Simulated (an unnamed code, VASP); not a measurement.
# NaH6: VASP beside the unnamed code

```
CELL_PARAMETERS angstrom
4.08816 0.00000 0.00000
0.00000 4.08816 0.00000
0.00000 0.00000 4.08816
ATOMIC_POSITIONS crystal
Na 0.00000 0.00000 0.00000
H 0.20700 0.50000 0.50000
H 0.50000 0.20700 0.50000
H 0.79300 0.50000 0.50000
H 0.50000 0.79300 0.50000
H 0.50000 0.50000 0.20700
H 0.50000 0.50000 0.79300
```

Change from the starting cell: species swapped into the YbB6 type (Pm-3m, No. 221).

Alike in both runs: task relaxation of cell and atoms; functional PBE; k mesh 4 × 4 × 4; occupations gaussian, width 0.1 eV; no spin polarisation.

```csv
,VASP,unnamed code
version,VASP 6.6.1,unnamed code
potentials or method,"VASP PAW PBE potentials, release 64 (Na_pv, H), cutoff 500 eV","scalar-relativistic, plane waves, PAW"
valence electrons in the cell,13,15
```

```tsv
	VASP	unnamed code	unnamed code less VASP
gap on the k mesh at the Fermi level, each at its own relaxed structure (eV)	none	none	-
relaxed volume (Å³/atom)	8.03	8.05	+0.023
relaxed cell length with the largest relative difference (Å)	3.831	3.835	+0.0037
```

A gap of «none» marks a metal or a gap that the smearing closes. VASP's potentials hold 13 valence electrons a cell and the unnamed code's 15, so a difference there can come from the potentials and not from the codes.

The k mesh is coarse, so the values compare programs but aren't converged. Noted on VASP's run: the volume moved by over 15 %.

How long it took:

|  | VASP | unnamed code |
| --- | --- | --- |
| wall time | not given | 7.5 s |
| run on | 1 core | 1 thread |
| processor | Intel Xeon 8259CL | Arm Neoverse V2 |
| launch command | `mpirun -np 1 vasp_std > vasp.out` | `dft run input.yaml --threads 1 --pin off --max-ram 2048MiB --backend cpu --events-out ev --progress --plain --runs-dir out` |

Each run was timed once on a shared host, so it is rough. The unnamed code's time covers its whole relaxation, of 9 steps. The unnamed code was a development build.
